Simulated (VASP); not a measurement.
# YbB2 in VASP: single point with r2SCAN

Aim: the single point of YbB2 with r2SCAN.

Program: VASP 6.6.1. These are calculated values, not measurements. Logs are shortened: lines on timing, memory, paths and dates and some standing lists are left out, and cuts for length are marked.

## 1. The cell of the first run

The typed cell holds 3 atoms: a = 3.234 Å, b = 3.234 Å, c = 3.712 Å, α = 90.00°, β = 90.00°, γ = 60.00°.

## 2. Single point, r2SCAN

File POSCAR:

```
YbB2
1.0
    1.6168510000      2.8004650000      0.0000000000
   -1.6168510000      2.8004650000      0.0000000000
    0.0000000000      0.0000000000      3.7124440000
Yb B
1 2
Direct
    0.0000000000      0.0000000000      0.0000000000
    0.3333000000      0.3334000000      0.5000000000
    0.6666000000      0.6667000000      0.5000000000
```

File INCAR.step1:

```
PREC = Accurate
ENCUT = 800
ISMEAR = -1
SIGMA = 0.0575
LREAL = F
LASPH = T
NELM = 200
NBANDS = 22
GGA = PE
ALGO = Normal
EDIFF = 1E-5
LWAVE = T
LCHARG = F
GGA_COMPAT = F
LMAXMIX = 6
```

File INCAR.step2:

```
PREC = Accurate
ENCUT = 800
EDIFF = 1E-6
ISMEAR = -1
SIGMA = 0.0575
LREAL = F
LASPH = T
NELM = 200
ALGO = Normal
ISIF = 2
LWAVE = F
LCHARG = F
METAGGA = R2SCAN
LMIXTAU = T
NBANDS = 22
ISTART = 1
GGA_COMPAT = F
LMAXMIX = 6
```

File KPOINTS:

```
regular mesh
0
Gamma
  8 8 6
```

Potentials or basis: VASP PAW PBE potentials, release 64 (Yb, B).

Started as:

```console
$ cat potpaw_PBE.64/Yb/POTCAR potpaw_PBE.64/B/POTCAR > POTCAR
$ cp INCAR.step1 INCAR
$ mpirun -np 1 vasp_std > vasp.out
$ cp INCAR.step2 INCAR
$ mpirun -np 1 vasp_std > vasp.out
```

OUTCAR:

```text
PREC = Accurate
   ENCUT = 800
   EDIFF = 1E-6
   ISMEAR = -1
   LREAL = F
   LASPH = T
   NELM = 200
   ISIF = 2
   METAGGA = R2SCAN
   ISTART = 1

 ion  position               nearest neighbor table
   1  0.000  0.000  0.000-   3 2.63   3 2.63   2 2.63   2 2.63   2 2.63   3 2.63   2 2.63   3 2.63
                             3 2.63   3 2.63   2 2.63   2 2.63
   2  0.333  0.333  0.500-   3 1.87   3 1.87   3 1.87   1 2.63   1 2.63   1 2.63   1 2.63   1 2.63
                             1 2.63
   3  0.667  0.667  0.500-   2 1.87   2 1.87   2 1.87   1 2.63   1 2.63   1 2.63   1 2.63   1 2.63
                             1 2.63

  LATTYP: Found a hexagonal cell.
 ALAT       =     3.2336993324
 C/A-ratio  =     1.1480486027

  Lattice vectors:

 A1 = (   1.6168510000,  -2.8004650000,   0.0000000000)
 A2 = (   1.6168510000,   2.8004650000,   0.0000000000)
 A3 = (   0.0000000000,   0.0000000000,   3.7124440000)

Analysis of symmetry for initial positions (statically):
=====================================================================
 Subroutine PRICEL returns:
 Original cell was already a primitive cell.

 Routine SETGRP: Setting up the symmetry group for a
 hexagonal supercell.

 Subroutine GETGRP returns: Found  4 space group operations
 (whereof  4 operations were pure point group operations)
 out of a pool of 24 trial point group operations.

The static configuration has the point symmetry C_2v.

Analysis of symmetry for dynamics (positions and initial velocities):
=====================================================================
 Subroutine PRICEL returns:
 Original cell was already a primitive cell.

 Routine SETGRP: Setting up the symmetry group for a
 hexagonal supercell.

 Subroutine GETGRP returns: Found  4 space group operations
 (whereof  4 operations were pure point group operations)
 out of a pool of 24 trial point group operations.

The dynamic configuration has the point symmetry C_2v.

 Subroutine INISYM returns: Found  4 space group operations
 (whereof  4 operations are pure point group operations),
 and found     1 'primitive' translations

----------------------------------------------------------------------------------------

                                     Primitive cell

  volume of cell :      33.6194

  direct lattice vectors                    reciprocal lattice vectors
     1.616851000  2.800465000  0.000000000     0.309243090  0.178541778  0.000000000
    -1.616851000  2.800465000  0.000000000    -0.309243090  0.178541778  0.000000000
     0.000000000  0.000000000  3.712444000     0.000000000  0.000000000  0.269364332

  length of vectors
     3.233699332  3.233699332  3.712444000     0.357083261  0.357083261  0.269364332

  position of ions in fractional coordinates (direct lattice)
     0.000000000  0.000000000  0.000000000
     0.333300000  0.333400000  0.500000000
     0.666600000  0.666700000  0.500000000

  ion indices of the primitive-cell ions
   primitive index   ion index
                 1           1
                 2           2
                 3           3

----------------------------------------------------------------------------------------

 KPOINTS: regular mesh

Automatic generation of k-mesh.
 Grid dimensions read from file:
 generate k-points for:    8    8    6

 Generating k-lattice:

  Cartesian coordinates                     Fractional coordinates (reciprocal lattice)
     0.038655386  0.022317722  0.000000000     0.125000000 -0.000000000  0.000000000
    -0.038655386  0.022317722  0.000000000    -0.000000000  0.125000000  0.000000000
     0.000000000  0.000000000  0.044894055     0.000000000  0.000000000  0.166666667

  Length of vectors
     0.044635408  0.044635408  0.044894055

  Shift w.r.t. Gamma in fractional coordinates (k-lattice)
     0.000000000  0.000000000  0.000000000

 Subroutine IBZKPT returns following result:
 ===========================================

 Found     84 irreducible k-points:

 Following reciprocal coordinates:
            Coordinates               Weight
  0.000000  0.000000  0.000000      1.000000
  0.125000 -0.000000  0.000000      4.000000
  0.125000  0.125000  0.000000      2.000000
  0.250000 -0.000000  0.000000      4.000000
  0.250000  0.250000  0.000000      2.000000
  0.375000 -0.000000  0.000000      4.000000
[... 16 lines left out ...]
  0.125000 -0.000000  0.166667      8.000000
  0.125000  0.125000  0.166667      4.000000
 [... further k-points ...]
   k-points           NKPTS =     84   k-points in BZ     NKDIM =     84   number of bands    NBANDS=     22
   number of dos      NEDOS =    301   number of ions     NIONS =      3
   total plane-waves  NPLWV =  32400
   dimension x,y,z NGX =    30 NGY =   30 NGZ =   36
   dimension x,y,z NGXF=    60 NGYF=   60 NGZF=   72
   ions per type =               1   2
   NGX,Y,Z   is equivalent  to a cutoff of  15.42, 15.42, 16.12 a.u.
   NGXF,Y,Z  is equivalent  to a cutoff of  30.85, 30.85, 32.24 a.u.
 SYSTEM =  unknown system
   PREC   = accura    normal or accurate (medium, high low for compatibility)
   ISTART =      1    job   : 0-new  1-cont  2-samecut
   ICHARG =      0    charge: 1-file 2-atom 10-const
   ISPIN  =      1    spin polarized calculation?
   LNONCOLLINEAR =      F non collinear calculations
   LSORBIT =      F    spin-orbit coupling
   LASPH  =      T    aspherical Exc in radial PAW
   ENCUT  =  800.0 eV  58.80 Ry    7.67 a.u.   7.46  7.46  8.56*2*pi/ulx,y,z
   NELM   =    200;   NELMIN=  2; NELMDL=  0     # of ELM steps
   EDIFF  = 0.1E-05   stopping-criterion for ELM
   LREAL  =      F    real-space projection
   EDIFFG = 0.1E-04   stopping-criterion for IOM
   NSW    =      0    number of steps for IOM
   IBRION =     -1    ionic relax: 0-MD 1-quasi-New 2-CG
   NFREE  =      0    steps in history (QN), initial steepest desc. (CG)
   ISIF   =      2    stress and relaxation
   ISYM   =      2    0-nonsym 1-usesym 2-fastsym
   POTIM  = 0.5000    time-step for ionic-motion
   TEBEG  =    0.0;   TEEND  =   0.0 temperature during run
   PSTRESS=    0.0 pullay stress
   NELECT =      30.0000    total number of electrons
   NUPDOWN=      -1.0000    fix difference up-down
   EMIN   =  10.00;   EMAX   =-10.00  energy-range for DOS
   EFERMI =   0.00;   METHOD = LEGACY
   ISMEAR =    -1;   SIGMA  =   0.06  broadening in eV -4-tet -1-fermi 0-gaus
   EFERMI_NEDOS =   21; number of points for ismear=-14 and -15
   IALGO  =     38    algorithm
   IMIX   =      4    mixing-type and parameters
     AMIX     =   0.40;   BMIX     =  1.00
     AMIX_MAG =   1.60;   BMIX_MAG =  1.00
  volume/ion in A,a.u.               =      11.21        75.62
  Fermi-wavevector in a.u.,A,eV,Ry     =   1.576105  2.978407 33.798340  2.484108
  Thomas-Fermi vector in A             =   2.676989
   LORBIT       =      0    0 simple, 1 ext, 2 COOP (PROOUT), +10 PAW based schemes
   METAGGA = R2SCAN    functional components
   LHFCALC =     F    Hartree Fock is set to
   AEXX    =    0.0000 exact exchange contribution
   IVDW    =     0    specifies the selected vdW correction
   LEPSILON=     F    determine dielectric tensor
   LRPA    =     F    only Hartree local field effects (RPA)
 non-spin polarized calculation
  energy-cutoff  :      800.00
  volume of cell :       33.62
 maximum number of plane-waves:      1763
 NGX is ok and might be reduce to    30

 number of electron      30.0000007 magnetization

 Free energy of the ion-electron system (eV)
  ---------------------------------------------------
  ext. energy  EPLUGINS =         0.00000000
  ---------------------------------------------------
  free energy    TOTEN  =       -51.70921150 eV

  energy without entropy =      -51.66893723  energy(sigma->0) =      -51.68907437

 E-fermi :   4.1741     XC(G=0): -13.2336

 val. band max:        4.1547248413   @ k =   0.5000   0.5000   0.1667
 cond. band min:       4.1925351610   @ k =   0.0000   0.0000   0.0000
 fundamental gap:      0.0378103197
 Fermi energy:         4.1741332316

 k-point     1 :       0.0000    0.0000    0.0000
  band No.  band energies     occupation
      1     -48.2988      2.00000
      2     -19.8853      2.00000
      3     -19.5106      2.00000
      4     -19.5106      2.00000
      5      -7.7352      2.00000
      6       2.4938      2.00000
[... 14 lines left out ...]
     21      11.4778      0.00000
     22      12.0607      0.00000

 k-point     2 :       0.1250   -0.0000    0.0000
  band No.  band energies     occupation
      1     -48.2885      2.00000
      2     -19.8561      2.00000
      3     -19.6695      2.00000
      4     -19.5438      2.00000
      5      -7.4028      2.00000
      6       2.4102      2.00000
[... 14 lines left out ...]
     21      11.8912      0.00000
     22      12.3933      0.00000

 k-point     3 :       0.1250    0.1250    0.0000
  band No.  band energies     occupation
      1     -48.2885      2.00000
      2     -19.8561      2.00000
      3     -19.6695      2.00000
      4     -19.5438      2.00000
      5      -7.4028      2.00000
      6       2.4093      2.00000
[... 14 lines left out ...]
     21      11.8922      0.00000
     22      12.3931      0.00000

 k-point     4 :       0.2500   -0.0000    0.0000
  band No.  band energies     occupation
      1     -48.2635      2.00000
      2     -20.0325      2.00000
      3     -19.7849      2.00000
      4     -19.6228      2.00000
      5      -6.4862      2.00000
      6       0.4652      2.00000
[... 14 lines left out ...]
     21      12.1760      0.00000
     22      14.5789      0.00000

 k-point     5 :       0.2500    0.2500    0.0000
  band No.  band energies     occupation
      1     -48.2635      2.00000
      2     -20.0325      2.00000
      3     -19.7849      2.00000
      4     -19.6228      2.00000
      5      -6.4862      2.00000
      6       0.4646      2.00000
[... 14 lines left out ...]
     21      12.1760      0.00000
     22      14.5795      0.00000

 k-point     6 :       0.3750   -0.0000    0.0000
  band No.  band energies     occupation
      1     -48.2384      2.00000
      2     -20.3711      2.00000
      3     -19.7125      2.00000
      4     -19.7005      2.00000
      5      -5.1370      2.00000
      6      -1.5714      2.00000
[... 14 lines left out ...]
     21      12.7641      0.00000
     22      16.4977      0.00000

 k-point     7 :       0.3750    0.3750    0.0000
  band No.  band energies     occupation
      1     -48.2384      2.00000
      2     -20.3710      2.00000
      3     -19.7125      2.00000
      4     -19.7006      2.00000
      5      -5.1371      2.00000
      6      -1.5718      2.00000
[... 324 lines left out ...]
      6      -2.6466      2.00000
[... 14 lines left out ...]
     21      15.6942      0.00000
     22      17.0823      0.00000

 k-point    21 :       0.3750   -0.3750    0.0000
  band No.  band energies     occupation
      1     -48.2206      2.00000
      2     -20.3265      2.00000
      3     -20.0569      2.00000
      4     -19.6613      2.00000
      5      -2.9575      2.00000
      6      -2.6476      2.00000
[... 14 lines left out ...]
     21      15.6942      0.00000
     22      17.0822      0.00000

 k-point    22 :       0.0000    0.0000    0.1667
  band No.  band energies     occupation
      1     -48.2970      2.00000
      2     -19.9731      2.00000
      3     -19.5055      2.00000
      4     -19.5054      2.00000
      5      -7.3382      2.00000
      6       1.1700      2.00000
[... 14 lines left out ...]
     21      10.7476      0.00000
     22      13.0108      0.00000

 k-point    23 :       0.1250   -0.0000    0.1667
  band No.  band energies     occupation
      1     -48.2867      2.00000
      2     -19.9412      2.00000
      3     -19.6614      2.00000
      4     -19.5381      2.00000
      5      -7.0385      2.00000
      6       1.3025      2.00000
[... 14 lines left out ...]
     21      12.1038      0.00000
     22      12.8539      0.00000

 k-point    24 :       0.1250    0.1250    0.1667
  band No.  band energies     occupation
      1     -48.2867      2.00000
      2     -19.9412      2.00000
      3     -19.6614      2.00000
      4     -19.5382      2.00000
      5      -7.0386      2.00000
      6       1.3026      2.00000
[... 14 lines left out ...]
     21      12.1036      0.00000
     22      12.8536      0.00000

 [... further k-points ...]

------------------------ aborting loop because EDIFF is reached ----------------------------------------

  FORCE on cell =-STRESS in cart. coord.  units (eV):
  Direction    XX          YY          ZZ          XY          YZ          ZX
  --------------------------------------------------------------------------------------
  -------------------------------------------------------------------------------------
  Total        0.4874554      0.4861439      2.2558918      0.0000000      0.0000000      0.0000000
  in kB       23.2303335     23.1678313    107.5075060      0.0000000      0.0000000      0.0000000
  external PRESSURE =      51.3018902 kB  Pullay stress =       0.0000000 kB

 VOLUME and BASIS-vectors are now :
 -----------------------------------------------------------------------------
  energy-cutoff  :      800.00
  volume of cell :       33.62
      direct lattice vectors                 reciprocal lattice vectors
     1.616851000  2.800465000  0.000000000     0.309243090  0.178541778  0.000000000
    -1.616851000  2.800465000  0.000000000    -0.309243090  0.178541778  0.000000000
     0.000000000  0.000000000  3.712444000     0.000000000  0.000000000  0.269364332

 POSITION                                       TOTAL-FORCE (eV/Angst)
 -----------------------------------------------------------------------------------
      0.00000      0.00000      0.00000        -0.001062      0.000000      0.000000
     -0.00016      1.86707      1.85622         0.000531     -0.001315      0.000000
     -0.00016      3.73386      1.85622         0.000531      0.001315      0.000000
 -----------------------------------------------------------------------------------
    total drift:                                0.000003      0.000000      0.000000

  FREE ENERGIE OF THE ION-ELECTRON SYSTEM (eV)
  ---------------------------------------------------
  free  energy   TOTEN  =       -51.7092115015 eV

  energy  without entropy=      -51.6689372287  energy(sigma->0) =      -51.68907437
```

It took 9.7 min on 1 thread of Intel Xeon (Emerald Rapids), shared host; peak memory 0.29 GiB.

Results:

* Free energy: -51.7092 eV
* Pressure: 5.1 GPa
* Band gap on the k mesh: zero (bands 15 and 16 overlap by 1.34 eV)

Levels at points of the mesh, in eV from the Fermi level:
```
           k point  band 12  band 13  band 14  band 15  band 16  band 17  band 18  band 19
(0.00, 0.00, 0.00)    -0.45    -0.45    -0.42     0.02     0.15     6.47     7.05     7.05
(0.50, 0.00, 0.00)    -0.38    -0.35    -0.29     0.03     0.14     3.89     6.23     7.78
(0.50, 0.50, 0.00)    -0.38    -0.35    -0.29     0.03     0.14     3.89     6.23     7.77
(0.00, 0.00, 0.50)    -0.35    -0.35     1.02     1.03     3.50     3.50     4.40     4.40
(0.50, 0.00, 0.50)    -0.45    -0.39    -0.37    -0.30    -0.12     5.78     7.32     9.69
(0.50, 0.50, 0.50)    -0.45    -0.39    -0.37    -0.30    -0.12     5.78     7.32     9.69
```

Caveat: the stress differs along the axes, from 2 to 11 GPa; the PAW data sets were made with another functional, which shifts forces and pressure a little; spin-orbit coupling is left out, which moves the levels of the heavy elements.

The gap in the log of VASP goes by the Fermi energy; the results here count the filled bands.